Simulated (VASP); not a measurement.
Runs of VASP 6.6.1 on K. The structure is that of space group P6_3/mmc (No. 194), or close to it. The cells are those of the table. This isn't the form of K at room conditions, which is bcc.

```tsv
task	cell	cutoff (eV)	gap on the mesh (eV)	pressure (GPa)
relaxation of shape and atoms at fixed volume	relaxed from a = 3.613, b = 3.613, c = 11.742 Å, angles 90.0, 90.0, 120.0°, 4 atoms	600	none	12.2
relaxation of shape and atoms at fixed volume	relaxed from a = 3.977, b = 3.977, c = 12.924 Å, angles 90.0, 90.0, 120.0°, 4 atoms	600	none	4.8
single point	a = 3.613, b = 3.613, c = 11.742 Å, angles 90.0, 90.0, 120.0°, 4 atoms	520	none	12.1
single point	a = 4.715, b = 4.715, c = 15.323 Å, angles 90.0, 90.0, 120.0°, 4 atoms	520	none	(a)
single point	a = 4.448, b = 4.448, c = 14.458 Å, angles 90.0, 90.0, 120.0°, 4 atoms	520	none	0.9
relaxation of shape and atoms at fixed volume	relaxed from a = 4.448, b = 4.448, c = 14.458 Å, angles 90.0, 90.0, 120.0°, 4 atoms	600	none	0.9
single point	a = 3.977, b = 3.977, c = 12.924 Å, angles 90.0, 90.0, 120.0°, 4 atoms	520	none	4.8
single point	a = 4.585, b = 4.585, c = 14.903 Å, angles 90.0, 90.0, 120.0°, 4 atoms	520	none	0.4
```

Alike in all rows: level PBE; potentials or basis VASP PAW PBE potentials, release 64 (K_sv); no spin polarisation; k mesh 8 × 8 × 3; smearing fermi-dirac 0.1 eV.

**Question.** Fill in the values left out.

**Answer.** (a) 0.0.

Caveats: the cell stands under pressure (at least some runs).

A gap of «none» marks levels without a gap at the run's occupations.

Wall times with 4 atoms in the input: PBE single point (5 runs), 39 to 78 s each; PBE cell relaxation (3 runs), 81 s to 2.3 min each. They ran on one MPI rank of Intel Xeon 6975P-C (Granite Rapids). Launch command: `mpirun -np 1 vasp_std > vasp.out`. This isn't a like-for-like benchmark. The hosts were shared with other jobs, which can slow a run.
